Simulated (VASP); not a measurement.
A run of VASP 6.6.1:

INCAR

```
SYSTEM = GaN
PREC = Accurate ; ENCUT = 520
EDIFF = 1E-6 ; ISMEAR = 0
SIGMA = 0.02 ; LREAL = .False.
LASPH = .True. ; NELM = 120
ALGO = Normal ; ISIF = 2
LWAVE = .False. ; LCHARG = .False.
LDIPOL = .True. ; IDIPOL = 3
DIPOL = 0.5 0.5 0.500 ; GGA = PE
NBANDS = 16 ; GGA_COMPAT = .False.
NELMDL = -8
```

KPOINTS

```
regular mesh
0
Gamma
  12 12 1
  0 0 0
```

POSCAR

```
GaN
1.0
    3.2190000000      0.0000000000      0.0000000000
   -1.6095000000      2.7877357748      0.0000000000
    0.0000000000      0.0000000000     28.0000000000
Ga N
1 1
Direct
    0.3333333333      0.6666666667      0.5153035714
    0.6666666667      0.3333333333      0.4846964286
```

Potentials or basis: VASP PAW PBE potentials, release 64 (Ga_d, N).

Launch:

```bash
$ cat potpaw_PBE.64/Ga_d/POTCAR potpaw_PBE.64/N/POTCAR > POTCAR
$ mpirun -np 1 vasp_std > vasp.out
```

Hardware: 1 thread of Intel Xeon 8481C, on a shared host.

**Question.** How long does it take, and how much memory?

**Answer.** It took 3.9 min on 1 thread of Intel Xeon 8481C, on a shared host, peak memory 0.35 GiB. Counts: scf iterations 27, k points 19.
